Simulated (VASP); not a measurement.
A run of VASP 6.6.1:

Contents of INCAR:

```
PREC = Accurate
ENCUT = 520
EDIFF = 1E-7
ISMEAR = -1
SIGMA = 0.02
LREAL = False
LASPH = True
NELM = 60
ALGO = Normal
ISIF = 2
LWAVE = False
LCHARG = True
LDIPOL = True
IDIPOL = 3
DIPOL = 0.5 0.5 0.303
LELF = True
LVHAR = True
LVACPOTAV = True
NBANDS = 18
```

The input KPOINTS:

```
regular mesh
0
Gamma
  12 12 1
```

File POSCAR:

```
PtS2
1.0
    3.5130225522      0.0000000000      0.0000000000
   -1.7565112761      3.0423667742      0.0000000000
    0.0000000000      0.0000000000     29.6849614792
Pt S
1 2
Direct
    0.0000000000      0.0000000000      0.3031838194
    0.3333333333      0.6666666667      0.3440230686
    0.6666666667      0.3333333333      0.2623445702
```

Potentials or basis: VASP PAW LDA potentials, release 64 (Pt, S).

Launch:

```bash
$ cat potpaw_LDA.64/Pt/POTCAR potpaw_LDA.64/S/POTCAR > POTCAR
$ mpirun -np 1 vasp_std > vasp.out
```

Hardware: 1 thread of Intel(R) Xeon(R) 6975P-C (Granite Rapids) (shared host).

Task: Estimate the wall time of this run.

Result: It took 120 s on 1 thread of Intel(R) Xeon(R) 6975P-C (Granite Rapids), with other jobs on the host, peak memory 0.38 GiB. Counts: scf iterations 24, k points 19.
